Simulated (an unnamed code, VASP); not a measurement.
## Two plane-wave programs on La3N2

```
La N
1.0
     6.67621   -1.97060    0.00000
     6.67621    1.97060    0.00000
    -2.20478    0.00000    5.03027
La N
3 2
Direct
  0.27219 0.33481 0.31141
  0.66519 0.72781 0.68859
  0.58907 0.41093 0.00000
  0.67194 0.71250 0.21979
  0.28750 0.32806 0.78021
```

Change from the starting cell: the structure that the rattled cell fell into.

Alike in both runs: task single point; functional PBE; k mesh 4 × 4 × 4; occupations gaussian, width 0.1 eV; no spin polarisation.

|  | VASP | unnamed code |
| --- | --- | --- |
| version | VASP 6.6.1 | unnamed code |
| potentials or method | VASP PAW PBE potentials, release 64 (La, N), cutoff 520 eV | scalar-relativistic, plane waves, PAW |
| valence electrons in the cell | 43 | 43 |

|  | VASP | unnamed code | unnamed code less VASP |
| --- | --- | --- | --- |
| gap on the k mesh at the Fermi level (eV) | none | none | - |
| pressure (GPa) | 0.3 | 0.4 | +0.11 |
| traceless stress, the component that is largest in VASP (GPa) | -0.56 | -0.57 | -0.014 |
| rms of the force components (eV/Å) | 0.149 | 0.154 | +0.0045 |

Atom by atom the forces differ by 0.006 eV/Å (rms over components). A gap of «none» marks a metal or a gap that the smearing closes.

The k mesh is coarse, so the values compare programs but aren't converged. Spin-orbit coupling is off throughout.

How long it took:

|  | VASP | unnamed code |
| --- | --- | --- |
| wall time | not given | 4.5 s |
| run on | 1 core | 1 thread |
| processor | Intel Xeon Platinum 8488C (Sapphire Rapids) | Intel Xeon 6975P-C (Granite Rapids) |
| launch command | `mpirun -np 1 vasp_std > vasp.out` | `dft run input.yaml --threads 1 --pin off --max-ram 2560MiB --backend cpu --events-out ev --progress --plain --runs-dir out` |

Each run was timed once on a shared host, so it is rough. A time includes anything else that the run computed. The unnamed code was a development build. These times show the scale of the cost.
